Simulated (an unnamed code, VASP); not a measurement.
SiC: VASP beside the unnamed code

```xyz
2
Lattice="0.0000 2.1781 2.1781 2.1781 0.0000 2.1781 2.1781 2.1781 0.0000" Properties=species:S:1:pos:R:3 pbc="T T T"
Si   -0.0209   -0.1303   -0.0718
C     3.2881    3.3975    3.3390
```

Change from the starting cell: all atoms moved at random, sigma 0.15 Å a component; relaxed back.

Alike in both runs: task relaxation of cell and atoms; functional r2SCAN; k mesh 8 × 8 × 8; occupations gaussian, width 0.05 eV; no spin polarisation.

|  | VASP | unnamed code |
| --- | --- | --- |
| version | VASP 6.6.1 | unnamed code |
| potentials or method | VASP PAW PBE potentials, release 64 (Si, C) | scalar-relativistic, plane waves, PAW |
| plane-wave cutoff (eV) | 600 | 500 |
| valence electrons in the cell | 8 | 8 |

```csv
,VASP,unnamed code,unnamed code less VASP
"gap on the k mesh at the Fermi level, each at its own relaxed structure (eV)",1.72,1.71,-0.007
relaxed volume (Å³/atom),10.32,10.33,+0.016
relaxed length of the cell vector where the two differ most in proportion (Å),3.079,3.080,+0.0017
```

VASP's potentials were made for PBE, not for r2SCAN.

How long it took:

|  | VASP | unnamed code |
| --- | --- | --- |
| wall time | not given | 163 s |
| run on | 1 core | 1 thread |
| processor | Intel Xeon Platinum 8488C (Sapphire Rapids) | Intel Xeon at 2.5 GHz (Skylake/Cascade Lake) |
| launch command | `mpirun -np 1 vasp_std > vasp.out` | `dft run input.yaml --threads 1 --pin off --max-ram 2560MiB --backend cpu --events-out ev --progress --plain --runs-dir out` |

Each run was timed once on a host shared with other jobs, which can slow it. The unnamed code's time covers its whole relaxation, of 6 steps. The unnamed code was a development build. These times show the scale of the cost.
